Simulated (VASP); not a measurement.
## BeS: single point with PBE

BeS:

```
CELL_PARAMETERS angstrom
0.00000 4.86861 4.86861
4.86861 0.00000 4.86861
4.86861 4.86861 0.00000
ATOMIC_POSITIONS crystal
Be 0.99445 0.01095 0.99157
Be 0.00078 0.00163 0.51496
Be 0.98333 0.50266 0.99737
Be 0.99559 0.50273 0.50602
Be 0.50207 0.99186 0.00156
Be 0.50791 0.99118 0.50055
Be 0.48586 0.50760 0.01057
Be 0.49528 0.51226 0.49686
S 0.12127 0.12141 0.12675
S 0.13596 0.11982 0.62021
S 0.12474 0.63333 0.12019
S 0.12251 0.62171 0.62122
S 0.62374 0.12625 0.12289
S 0.62500 0.12359 0.62643
S 0.62098 0.62829 0.12932
S 0.63124 0.62079 0.62725
```

* Program: VASP 6.6.1
* Task: single point
* Functional: PBE
* Potentials or basis: VASP PAW PBE potentials, release 64 (Be, S)
* Cutoff: 520 eV
* k mesh: 2 × 2 × 2
* Occupations: fermi-dirac, width 0.026 eV
* Spin: no spin polarisation
* Dipole correction: no
* Further INCAR settings: LREAL = Auto; ALGO = Normal; EDIFF = 1e-06; NBANDS = 46

```json
{"Pressure": "1.3 GPa", "Largest force": "1.156 eV/Å", "Band gap on the k mesh": "2.77 eV"}
```

Forces on the atoms (eV/Å):
```
Be  -0.043  0.469 -0.148
Be  -0.754 -0.808 -0.341
Be  -0.281  0.943  0.545
Be  -0.820 -0.240  0.159
Be   0.523 -0.523  0.323
Be   0.019 -0.036  0.335
Be  -0.615  0.125  0.120
Be  -0.167  0.553 -0.471
S    0.370  0.065  0.259
S    0.567 -0.071  0.207
S    0.080 -0.379 -0.786
S    0.693  0.388  0.352
S    0.182 -0.095 -0.055
S    0.157 -0.010  0.220
S   -0.197 -0.147 -0.297
S    0.285 -0.236 -0.423
```

Stress tensor (GPa, compression positive):
```
 1.30 -0.16 -0.14
-0.16  1.29  0.77
-0.14  0.77  1.38
```

Levels at points of the mesh, in eV from the valence-band top:
```tsv
k point	band 29	band 30	band 31	band 32	band 33	band 34	band 35	band 36
(0.00, 0.00, 0.00)	-0.89	-0.20	-0.07	0.00	2.77	2.94	3.23	4.71
(0.50, 0.00, 0.00)	-0.73	-0.72	-0.64	-0.50	4.44	4.46	4.54	4.61
(0.00, 0.50, 0.00)	-0.94	-0.71	-0.63	-0.55	4.32	4.42	4.54	4.63
(0.00, 0.00, 0.50)	-0.91	-0.75	-0.65	-0.51	4.36	4.45	4.54	4.57
(0.50, 0.50, 0.50)	-0.84	-0.68	-0.60	-0.57	4.40	4.50	4.55	4.58
(0.50, 0.50, 0.00)	-1.35	-1.24	-1.17	-1.03	4.29	4.31	5.55	5.66
(0.00, 0.50, 0.50)	-1.31	-1.24	-1.18	-1.00	4.28	4.31	5.55	5.65
(0.50, 0.00, 0.50)	-1.37	-1.34	-1.07	-0.95	4.28	4.31	5.53	5.61
```

It took 3 min on 1 thread of AMD EPYC 7R43 64-Core Processor (Zen 3), with other jobs on the host, peak memory 0.35 GiB.

Caveat: the k points lie up to 0.56 Å⁻¹ apart; forces of over 1 eV/Å act on the atoms, so gaps and moduli don't describe the material at rest. A hybrid or GW would open this gap; PBE tends to underestimate it.
